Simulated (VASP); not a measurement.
Here is a VASP 6.6.1 calculation.

Contents of INCAR:

```
SYSTEM = Zr12NO
ALGO = Normal
EDIFF = 1E-6
ENCUT = 520
GGA = PE
GGA_COMPAT = .FALSE.
ISIF = 2
ISMEAR = 0
IVDW = 12
LASPH = .TRUE.
LCHARG = .TRUE.
LELF = .TRUE.
LREAL = .FALSE.
LVHAR = .TRUE.
LWAVE = .FALSE.
NBANDS = 90
NELM = 120
NELMDL = -8
PREC = Accurate
SIGMA = 0.1
```

File KPOINTS:

```
k-points
0
G
  1 1 1
  0 0 0
```

POSCAR

```
Zr12NO
1.0
    6.4600000000      0.0000000000      0.0000000000
    3.2300000000      5.5945240000      0.0000000000
    0.0000000000      0.0000000000     17.1453900000
Zr N O
12 1 1
Direct
    0.0000000000      0.0000000000      0.0583247159
    0.5000000000      0.0000000000      0.0583247159
    0.0000000000      0.5000000000      0.0583247159
    0.5000000000      0.5000000000      0.0583247159
   -0.1705742402      0.1628481708      0.2452964908
    0.3343455837      0.1568998542      0.2444752788
   -0.1678038570      0.6571745871      0.2452132031
    0.3350793519      0.6567920702      0.2454630662
    0.0833982871     -0.1120098868      0.4185553668
    0.5882657063     -0.0977958089      0.4143302077
    0.0789622421      0.4084940917      0.4163339533
    0.5854648120      0.3998257939      0.4175390003
    0.9232800817      0.7172912298      0.4944406047
    0.6861560986      0.8629011154      0.5292942301
```

Potentials or basis: VASP PAW PBE potentials, release 64 (Zr_sv, N, O).

Launch:

```sh
$ cat potpaw_PBE.64/Zr_sv/POTCAR potpaw_PBE.64/N/POTCAR potpaw_PBE.64/O/POTCAR > POTCAR
$ mpirun -np 1 vasp_gam > vasp.out
```

Problem. What does it give for the dispersion energy per atom?

Solution. -0.294 eV.

Problem. Estimate the largest force.

Solution. 0.868 eV/Å.

Problem. What does it give for the band gap on the k mesh?

Solution. Zero (an odd number of electrons rules out a gap without spin polarisation).

Forces in eV/Å, atoms in the order of the input:
```
Zr   0.100 -0.285  0.544
Zr   0.165 -0.121  0.527
Zr   0.157 -0.283  0.488
Zr   0.193 -0.206  0.517
Zr  -0.134  0.344 -0.170
Zr  -0.246  0.370 -0.091
Zr  -0.203  0.430 -0.210
Zr  -0.203  0.363 -0.227
Zr  -0.198 -0.146 -0.329
Zr  -0.210 -0.152 -0.178
Zr  -0.124 -0.020 -0.120
Zr  -0.164 -0.156 -0.357
N    0.292  0.470 -0.166
O    0.576 -0.607 -0.228
```

Caveat: the k points lie up to 1.12 Å⁻¹ apart, too coarse for converged energies and pressures of a metal; there is no dipole correction, which matters where the two faces differ.

Run time: the PBE+D3(BJ) single point behind this (14 atoms in its input) took 3.3 min of wall time on one MPI rank of Intel Xeon 8481C. The host was shared with other jobs, which can slow a run.
